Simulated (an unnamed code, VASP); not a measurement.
One calculation of BN, two programs

```
B N
1.0
     2.55458    0.00000    0.00000
    -1.27729    2.21233    0.00000
     0.00000    0.00000    4.22451
B N
2 2
Direct
  0.66667 0.33333 0.99981
  0.33333 0.66667 0.49981
  0.57859 0.33333 0.62519
  0.33333 0.66667 0.12519
```

Alike in both runs: task single point; functional PBE; k mesh 12 × 12 × 6; occupations gaussian, width 0.05 eV; collinear spin.

```csv
,VASP,unnamed code
version,VASP 6.6.1,unnamed code
potentials or method,"VASP PAW PBE potentials, release 64 (B, N)","scalar-relativistic, plane waves, PAW"
plane-wave cutoff (eV),600,420
valence electrons in the cell,16,16
```

The unnamed code gave:

| Property | Result |
| --- | --- |
| gap on the k mesh at the Fermi level (eV) | 4.31 |
| pressure (GPa) | 7.7 |
| traceless stress, the component that is largest in VASP (GPa) | -7.74 |
| rms of the force components (eV/Å) | 2.288 |
| net moment per atom (μB) | 0.00 |

**Question.** What did VASP give for the same quantities?

**Answer.** gap on the k mesh at the Fermi level (eV): 4.29; pressure (GPa): 7.6; traceless stress, the component that is largest in VASP (GPa): -7.84; rms of the force components (eV/Å): 2.294; net moment per atom (μB): 0.00.

Atom by atom the forces differ by 0.007 eV/Å (rms over components). The unnamed code's warnings: seeded moment not kept.

Time and hardware:

|  | VASP | unnamed code |
| --- | --- | --- |
| wall time | not given | 24 s |
| run on | 1 core | 2 threads |
| processor | virtual AMD Turin | Intel Xeon Platinum 8259CL (Skylake/Cascade Lake) |
| launch command | `mpirun -np 1 vasp_std > vasp.out` | `dft run input.yaml --threads 2 --pin off --max-ram 5120MiB --backend cpu --events-out ev --progress --plain --runs-dir out` |

Each run was timed once on a shared host, so it is rough. A time includes anything else that the run computed. The unnamed code was a development build.
